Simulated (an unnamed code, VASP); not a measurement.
## HfBe2Si2 in VASP and in the unnamed code

Contents of INCAR:

```
PREC = Accurate
ENCUT = 600
EDIFF = 1E-7
ISMEAR = 0
SIGMA = 0.1
LREAL = False
LASPH = True
NELM = 100
ALGO = Normal
ISIF = 3
LWAVE = False
LCHARG = False
GGA = PE
IBRION = 2
NSW = 90
EDIFFG = -0.04
```

The input KPOINTS:

```
regular mesh
0
Gamma
  6 6 4
```

POSCAR

```
HfBe2Si2
1.0
    3.5473203200      0.0000000000      0.0000000000
   -1.7736601600      3.0720695200      0.0000000000
    0.0000000000      0.0000000000      6.6704566500
Hf Be Si
1 2 2
Direct
    0.0000000000      0.0000000000      0.0000000000
    0.0000000000      0.0000000000      0.3330568200
    0.0000000000      0.0000000000      0.6669431800
    0.3333333300      0.6666666700      0.5000000000
    0.6666666700      0.3333333300      0.5000000000
```

Input for the unnamed code:

```yaml
crystal:
  lattice:
    - [3.54732032, 0.0, 0.0]
    - [-1.77366016, 3.07206952, 0.0]
    - [0.0, 0.0, 6.67045665]
  atoms:
    - { symbol: Hf, position: [0.0, 0.0, 0.0] }
    - { symbol: Be, position: [0.0, 0.0, 0.33305682] }
    - { symbol: Be, position: [0.0, 0.0, 0.66694318] }
    - { symbol: Si, position: [0.33333333, 0.66666667, 0.5] }
    - { symbol: Si, position: [0.66666667, 0.33333333, 0.5] }
basis:
  ecutwfc: 420
kpoints:
  mp_grid: { grid: [6, 6, 4] }
hamiltonian:
  xc: pbe
scf:
  occupations: { method: gaussian, width: 0.1 }
  lower_state_search: "off"
output:
  forces: true
  stress: true
  eigenvalues: true
relax:
  adjacent_minimum: "off"
  f_tol: 0.04
  max_steps: 70
  cell: { stress_tol: 0.4 }
```

Alike in both runs: task relaxation of cell and atoms; functional PBE; k mesh 6 × 6 × 4; occupations gaussian, width 0.1 eV; no spin polarisation.

|  | VASP | unnamed code |
| --- | --- | --- |
| version | VASP 6.6.1 | unnamed code |
| potentials or method | VASP PAW PBE potentials, release 64 (Hf_pv, Be, Si), cutoff 600 eV | scalar-relativistic, plane waves, PAW |
| valence electrons in the cell | 22 | 38 |

The unnamed code gave:

| Quantity | Value |
| --- | --- |
| gap on the k mesh at the Fermi level, each at its own relaxed structure (eV) | none |
| relaxed volume (Å³/atom) | 18.80 |
| relaxed cell length with the largest relative difference (Å) | 6.983 |

Q: Estimate VASP's values.

A: gap on the k mesh at the Fermi level, each at its own relaxed structure (eV): none; relaxed volume (Å³/atom): 18.82; relaxed cell length with the largest relative difference (Å): 6.989.

A gap of «none» marks a metal or a gap that the smearing closes. VASP's potentials hold 22 valence electrons a cell and the unnamed code's 38, so a difference there can come from the potentials and not from the codes.

Spin-orbit coupling is off throughout. Noted on VASP's run: the volume moved by over 15 %.

How long it took:

|  | VASP | unnamed code |
| --- | --- | --- |
| wall time | not given | 17 s |
| run on | 1 core | 1 thread |
| processor | Intel Xeon 6975P-C (Granite Rapids) | Arm Neoverse V1 |
| launch command | `mpirun -np 1 vasp_std > vasp.out` | `dft run input.yaml --threads 1 --pin off --max-ram 2560MiB --backend cpu --events-out ev --progress --plain --runs-dir out` |

Each time is that of a single run on a host shared with other jobs, which can slow it. The unnamed code's time covers its whole relaxation, of 6 steps. The unnamed code was a development build.
